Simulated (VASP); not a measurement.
A run of VASP 6.6.1 is set up as follows.

Contents of INCAR:

```
SYSTEM = Be2SeO4
PREC     = Accurate       ! precision mode
ENCUT    = 600            ! plane-wave cutoff, eV
EDIFF    = 1E-6           ! SCF threshold, eV
ISMEAR   = 0              ! smearing method
SIGMA    = 0.15           ! smearing width, eV
LREAL    = .FALSE.        ! projectors in reciprocal space
LASPH    = .TRUE.         ! aspherical terms in the spheres
NELM     = 120            ! most SCF steps
ALGO     = Normal         ! electronic algorithm
ISIF     = 2              ! what is computed and relaxed
LWAVE    = .FALSE.        ! write WAVECAR
LCHARG   = .FALSE.        ! write CHGCAR
GGA      = PE             ! functional
NBANDS   = 26             ! bands
GGA_COMPAT= .FALSE.
```

The input KPOINTS:

```
Automatic mesh
0
G
  5 5 5
  0 0 0
```

The input POSCAR:

```
Be2SeO4
1.0
   -2.0233613016      2.0233613016      4.5542304393
    2.0233613016     -2.0233613016      4.5542304393
    2.0233613016      2.0233613016     -4.5542304393
Be Se O
2 1 4
Direct
    0.3632725107      0.3632725107      0.0000000000
    0.6367274893      0.6367274893      0.0000000000
    0.0000000000      0.0000000000      0.0000000000
    0.5000000000      0.0000000000      0.5000000000
    0.0000000000      0.5000000000      0.5000000000
    0.2080363287      0.2080363287      0.0000000000
    0.7919636713      0.7919636713      0.0000000000
```

Potentials or basis: VASP PAW PBE potentials, release 64 (Be, Se, O).

Launch:

```sh
$ cat potpaw_PBE.64/Be/POTCAR potpaw_PBE.64/Se/POTCAR potpaw_PBE.64/O/POTCAR > POTCAR
$ mpirun -np 1 vasp_std > vasp.out
```

Problem. What does it give for the band gap on the k mesh?

Solution. Zero (bands 17 and 18 overlap by 0.29 eV).

Problem. What does it give for the pressure?

Solution. -0.4 GPa.

Problem. Estimate the largest force.

Solution. 0.098 eV/Å.

Forces in eV/Å, atoms in the order of the input:
```
Be   0.000  0.000 -0.085
Be   0.000  0.000  0.085
Se   0.000  0.000  0.000
O    0.000  0.000  0.000
O    0.000  0.000  0.000
O    0.000  0.000  0.098
O    0.000  0.000 -0.098
```

Caveat: semilocal functionals underestimate gaps, and a narrow one can read as zero.

Time and hardware: the PBE single point behind this (7 atoms in its input) took 82 s of wall time on one MPI rank of Intel Xeon 8481C. The host was shared with other jobs, which can slow a run.
